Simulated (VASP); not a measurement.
Set up this calculation in VASP 6.6.1, as the native input.

```
Task                   : single point
Functional             : PBE
Potentials or basis    : VASP PAW PBE potentials, release 64 (Cm, C)
Cutoff                 : 520 eV
k mesh                 : 10 × 10 × 10
Occupations            : gaussian, width 0.05 eV
Spin                   : collinear spin
Starting moments       : [7.22, 0.0, 0.0] μB
Hubbard terms          : Cm f U = 4.0 eV
Dipole correction      : no
Further INCAR settings : ALGO = Normal; EDIFF = 1e-06; NBANDS = 24
```

The structure of CmC2 lies in POSCAR:

```
CmC2
1.0
   -1.8975917515      1.8975917515      3.1827628299
    1.8975917515     -1.8975917515      3.1827628299
    1.8975917515      1.8975917515     -3.1827628299
Cm C
1 2
Direct
    0.0000000000      0.0000000000      0.0000000000
    0.3976853265      0.3976853265      0.0000000000
    0.6023146735      0.6023146735      0.0000000000
```

One way to write it, as run:

INCAR

```
ALGO = Normal ; EDIFF = 1E-6
ENCUT = 520 ; GGA = PE
ISIF = 2 ; ISMEAR = 0
ISPIN = 2 ; LASPH = True
LCHARG = True ; LDAU = True
LDAUJ = 0 0 ; LDAUL = 3 -1
LDAUPRINT = 1 ; LDAUTYPE = 2
LDAUU = 4 0 ; LELF = True
LMAXMIX = 6 ; LORBIT = 11
LREAL = False ; LVHAR = True
LWAVE = False ; MAGMOM = 7.22 0 0
NBANDS = 24 ; NELM = 150
PREC = Accurate ; SIGMA = 0.05
```

KPOINTS

```
k-points
0
Gamma
  10 10 10
```

Potentials or basis: VASP PAW PBE potentials, release 64 (Cm, C).

Run with:

```console
$ cat potpaw_PBE.64/Cm/POTCAR potpaw_PBE.64/C/POTCAR > POTCAR
$ mpirun -np 1 vasp_std > vasp.out
```

It gave:

- Pressure: -0.7 GPa
- Largest force: 0.125 eV/Å
- Net moment: 7.00 μB per cell
- Site moments: Cm +6.85; C -0.04 μB
- Valence electrons inside the program's atomic spheres: Cm 16.13; C 2.49

Caveat: the magnetic or orbital state may not be the lowest; the U is typed as a test and isn't derived for this compound.

Wall time 3.9 min on 1 thread of Intel(R) Xeon(R) Platinum 8488C (Sapphire Rapids), on a shared host, peak memory 0.34 GiB.
